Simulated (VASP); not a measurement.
# Re (Im-3m) in VASP: notebook, part 2 of 2

VASP 6.6.1.

### 3 Single point, PBE

This run uses another cell than the first one, of 15.09 Å³/atom.

The input, INCAR:

```
SYSTEM = Re
ALGO = Normal
EDIFF = 1E-6
ENCUT = 600
GGA = PE
GGA_COMPAT = .False.
ISIF = 2
ISMEAR = -1
LASPH = .True.
LCHARG = .False.
LREAL = .False.
LWAVE = .False.
NBANDS = 10
NELM = 120
PREC = Accurate
SIGMA = 0.1
```

The input, KPOINTS:

```
k-points
0
Gamma
  17 17 17
  0 0 0
```

The input, POSCAR:

```
Re
1.0
   -1.5567101215      1.5567101215      1.5567101215
    1.5567101215     -1.5567101215      1.5567101215
    1.5567101215      1.5567101215     -1.5567101215
Re
1
Direct
    0.0000000000      0.0000000000      0.0000000000
```

Potentials or basis: VASP PAW PBE potentials, release 64 (Re).

On the command line:

```console
> cat potpaw_PBE.64/Re/POTCAR > POTCAR
> mpirun -np 1 vasp_std > vasp.out
```

OUTCAR:

```text
SYSTEM = Re
   EDIFF = 1E-6
   ENCUT = 600
   GGA = PE
   ISIF = 2
   ISMEAR = -1
   LASPH = .True.
   LREAL = .False.
   NELM = 120
   PREC = Accurate

 ion  position               nearest neighbor table
   1  0.000  0.000  0.000-

  LATTYP: Found a body centered cubic cell.
 ALAT       =     3.1134202430

  Lattice vectors:

 A1 = (  -1.5567101215,   1.5567101215,   1.5567101215)
 A2 = (   1.5567101215,  -1.5567101215,   1.5567101215)
 A3 = (   1.5567101215,   1.5567101215,  -1.5567101215)

Analysis of symmetry for initial positions (statically):
=====================================================================
 Subroutine PRICEL returns:
 Original cell was already a primitive cell.

 Routine SETGRP: Setting up the symmetry group for a
 body centered cubic supercell.

 Subroutine GETGRP returns: Found 48 space group operations
 (whereof 48 operations were pure point group operations)
 out of a pool of 48 trial point group operations.

The static configuration has the point symmetry O_h .

Analysis of symmetry for dynamics (positions and initial velocities):
=====================================================================
 Subroutine PRICEL returns:
 Original cell was already a primitive cell.

 Routine SETGRP: Setting up the symmetry group for a
 body centered cubic supercell.

 Subroutine GETGRP returns: Found 48 space group operations
 (whereof 48 operations were pure point group operations)
 out of a pool of 48 trial point group operations.

The dynamic configuration has the point symmetry O_h .

 Subroutine INISYM returns: Found 48 space group operations
 (whereof 48 operations are pure point group operations),
 and found     1 'primitive' translations

----------------------------------------------------------------------------------------

                                     Primitive cell

  volume of cell :      15.0898

  direct lattice vectors                    reciprocal lattice vectors
    -1.556710122  1.556710122  1.556710122     0.000000000  0.321190177  0.321190177
     1.556710122 -1.556710122  1.556710122     0.321190177  0.000000000  0.321190177
     1.556710122  1.556710122 -1.556710122     0.321190177  0.321190177  0.000000000

  length of vectors
     2.696301023  2.696301023  2.696301023     0.454231505  0.454231505  0.454231505

  position of ions in fractional coordinates (direct lattice)
     0.000000000  0.000000000  0.000000000

  ion indices of the primitive-cell ions
   primitive index   ion index
                 1           1

----------------------------------------------------------------------------------------

 KPOINTS: k-points

Automatic generation of k-mesh.
 Grid dimensions read from file:
 generate k-points for:   17   17   17

 Generating k-lattice:

  Cartesian coordinates                     Fractional coordinates (reciprocal lattice)
     0.000000000  0.018893540  0.018893540     0.058823529  0.000000000  0.000000000
     0.018893540  0.000000000  0.018893540     0.000000000  0.058823529  0.000000000
     0.018893540  0.018893540  0.000000000     0.000000000  0.000000000  0.058823529

  Length of vectors
     0.026719500  0.026719500  0.026719500

  Shift w.r.t. Gamma in fractional coordinates (k-lattice)
     0.000000000  0.000000000  0.000000000

 Subroutine IBZKPT returns following result:
 ===========================================

 Found    165 irreducible k-points:

 Following reciprocal coordinates:
            Coordinates               Weight
  0.000000  0.000000  0.000000      1.000000
  0.058824  0.000000  0.000000     12.000000
  0.117647  0.000000  0.000000     12.000000
  0.176471  0.000000  0.000000     12.000000
  0.235294  0.000000  0.000000     12.000000
  0.294118  0.000000  0.000000     12.000000
[... 16 lines left out ...]
  0.411765  0.117647 -0.000000     48.000000
  0.176471  0.176471  0.000000     24.000000
 [... further k-points ...]
   k-points           NKPTS =    165   k-points in BZ     NKDIM =    165   number of bands    NBANDS=     10
   number of dos      NEDOS =    301   number of ions     NIONS =      1
   total plane-waves  NPLWV =  13824
   dimension x,y,z NGX =    24 NGY =   24 NGZ =   24
   dimension x,y,z NGXF=    48 NGYF=   48 NGZF=   48
   ions per type =               1
   NGX,Y,Z   is equivalent  to a cutoff of  14.80, 14.80, 14.80 a.u.
   NGXF,Y,Z  is equivalent  to a cutoff of  29.60, 29.60, 29.60 a.u.
 SYSTEM =  Re
   PREC   = accura    normal or accurate (medium, high low for compatibility)
   ISTART =      0    job   : 0-new  1-cont  2-samecut
   ICHARG =      2    charge: 1-file 2-atom 10-const
   ISPIN  =      1    spin polarized calculation?
   LNONCOLLINEAR =      F non collinear calculations
   LSORBIT =      F    spin-orbit coupling
   LASPH  =      T    aspherical Exc in radial PAW
   ENCUT  =  600.0 eV  44.10 Ry    6.64 a.u.   5.39  5.39  5.39*2*pi/ulx,y,z
   NELM   =    120;   NELMIN=  2; NELMDL= -5     # of ELM steps
   EDIFF  = 0.1E-05   stopping-criterion for ELM
   LREAL  =      F    real-space projection
   EDIFFG = 0.1E-04   stopping-criterion for IOM
   NSW    =      0    number of steps for IOM
   IBRION =     -1    ionic relax: 0-MD 1-quasi-New 2-CG
   NFREE  =      0    steps in history (QN), initial steepest desc. (CG)
   ISIF   =      2    stress and relaxation
   ISYM   =      2    0-nonsym 1-usesym 2-fastsym
   POTIM  = 0.5000    time-step for ionic-motion
   TEBEG  =    0.0;   TEEND  =   0.0 temperature during run
   PSTRESS=    0.0 pullay stress
   NELECT =       7.0000    total number of electrons
   NUPDOWN=      -1.0000    fix difference up-down
   EMIN   =  10.00;   EMAX   =-10.00  energy-range for DOS
   EFERMI =   0.00;   METHOD = LEGACY
   ISMEAR =    -1;   SIGMA  =   0.10  broadening in eV -4-tet -1-fermi 0-gaus
   EFERMI_NEDOS =   21; number of points for ismear=-14 and -15
   IALGO  =     38    algorithm
   IMIX   =      4    mixing-type and parameters
     AMIX     =   0.40;   BMIX     =  1.00
     AMIX_MAG =   1.60;   BMIX_MAG =  1.00
  volume/ion in A,a.u.               =      15.09       101.83
  Fermi-wavevector in a.u.,A,eV,Ry     =   1.267301  2.394852 21.851660  1.606052
  Thomas-Fermi vector in A             =   2.400456
   LORBIT       =      0    0 simple, 1 ext, 2 COOP (PROOUT), +10 PAW based schemes
   GGA     = PE    functional components
   LHFCALC =     F    Hartree Fock is set to
   AEXX    =    0.0000 exact exchange contribution
   IVDW    =     0    specifies the selected vdW correction
   LEPSILON=     F    determine dielectric tensor
   LRPA    =     F    only Hartree local field effects (RPA)
 non-spin polarized calculation
  energy-cutoff  :      600.00
  volume of cell :       15.09
 maximum number of plane-waves:       531
 NGX is ok and might be reduce to    24

 number of electron       7.0000000 magnetization

 Free energy of the ion-electron system (eV)
  ---------------------------------------------------
  ext. energy  EPLUGINS =         0.00000000
  ---------------------------------------------------
  free energy    TOTEN  =       -12.13552242 eV

  energy without entropy =      -12.10429472  energy(sigma->0) =      -12.11990857

 E-fermi :   8.4998     XC(G=0): -13.5930

 val. band max:        8.4707127341   @ k =  -0.3529   0.4706   0.0588
 cond. band min:       8.5039499847   @ k =   0.2353   0.1765   0.0000
 fundamental gap:      0.0332372506
 Fermi energy:         8.4998456112

 k-point     1 :       0.0000    0.0000    0.0000
  band No.  band energies     occupation
      1      -2.1056      2.00000
      2       5.8475      2.00000
      3       5.8475      2.00000
      4       5.8475      2.00000
      5       9.2300      0.00135
      6       9.2300      0.00135
      7      23.9980      0.00000
      8      23.9980      0.00000
      9      23.9980      0.00000
     10      35.7917      0.00000
[... 287 lines left out ...]
 k-point    24 :       0.1765    0.1765    0.0000
  band No.  band energies     occupation
      1       1.2995      2.00000
      2       4.5367      2.00000
      3       4.7516      2.00000
      4       8.3083      1.74330
      5       9.8266      0.00000
      6      10.2274      0.00000
      7      22.7828      0.00000
      8      24.8187      0.00000
      9      27.4488      0.00000
     10      27.8685      0.00000

 [... further k-points ...]

------------------------ aborting loop because EDIFF is reached ----------------------------------------

  FORCE on cell =-STRESS in cart. coord.  units (eV):
  Direction    XX          YY          ZZ          XY          YZ          ZX
  --------------------------------------------------------------------------------------
  -------------------------------------------------------------------------------------
  Total       -0.0359134     -0.0359134     -0.0359134      0.0000000      0.0000000     -0.0000000
  in kB       -3.8131479     -3.8131479     -3.8131479      0.0000000      0.0000000     -0.0000000
  external PRESSURE =      -3.8131479 kB  Pullay stress =       0.0000000 kB

 VOLUME and BASIS-vectors are now :
 -----------------------------------------------------------------------------
  energy-cutoff  :      600.00
  volume of cell :       15.09
      direct lattice vectors                 reciprocal lattice vectors
    -1.556710122  1.556710122  1.556710122     0.000000000  0.321190177  0.321190177
     1.556710122 -1.556710122  1.556710122     0.321190177  0.000000000  0.321190177
     1.556710122  1.556710122 -1.556710122     0.321190177  0.321190177  0.000000000

 POSITION                                       TOTAL-FORCE (eV/Angst)
 -----------------------------------------------------------------------------------
      0.00000      0.00000      0.00000        -0.000000      0.000000      0.000000
 -----------------------------------------------------------------------------------
    total drift:                                0.000000     -0.000000     -0.000000

  FREE ENERGIE OF THE ION-ELECTRON SYSTEM (eV)
  ---------------------------------------------------
  free  energy   TOTEN  =       -12.1355224224 eV

  energy  without entropy=      -12.1042947201  energy(sigma->0) =      -12.11990857
```

stdout:

```text
POSCAR found type information on POSCAR Re
 POSCAR found :  1 types and       1 ions
 scaLAPACK will be used
 LDA part: xc-table for (Slater+PW92), standard interpolation
 POSCAR, INCAR and KPOINTS ok, starting setup
 FFT: planning ... GRIDC
 FFT: planning ... GRID_SOFT
 FFT: planning ... GRID
 WAVECAR not read
 entering main loop
```

It took 39 s on 1 thread of Intel Xeon 8481C, shared host; peak memory 0.16 GiB.

What came out:

| Quantity | Value |
| --- | --- |
| Free energy | -12.1355 eV |
| Pressure | -0.4 GPa |
| Band gap on the k mesh | zero (an odd number of electrons rules out a gap without spin polarisation) |

Levels at points of the mesh, in eV from the Fermi level:
| k point | band 1 | band 2 | band 3 | band 4 | band 5 | band 6 | band 7 |
| --- | --- | --- | --- | --- | --- | --- | --- |
| (0.00, 0.00, 0.00) | -10.61 | -2.65 | -2.65 | -2.65 | 0.73 | 0.73 | 15.50 |

Caveat: spin-orbit coupling is left out, which moves the levels of the heavy elements.

The gap in the log of VASP goes by the Fermi energy; the results here count the filled bands.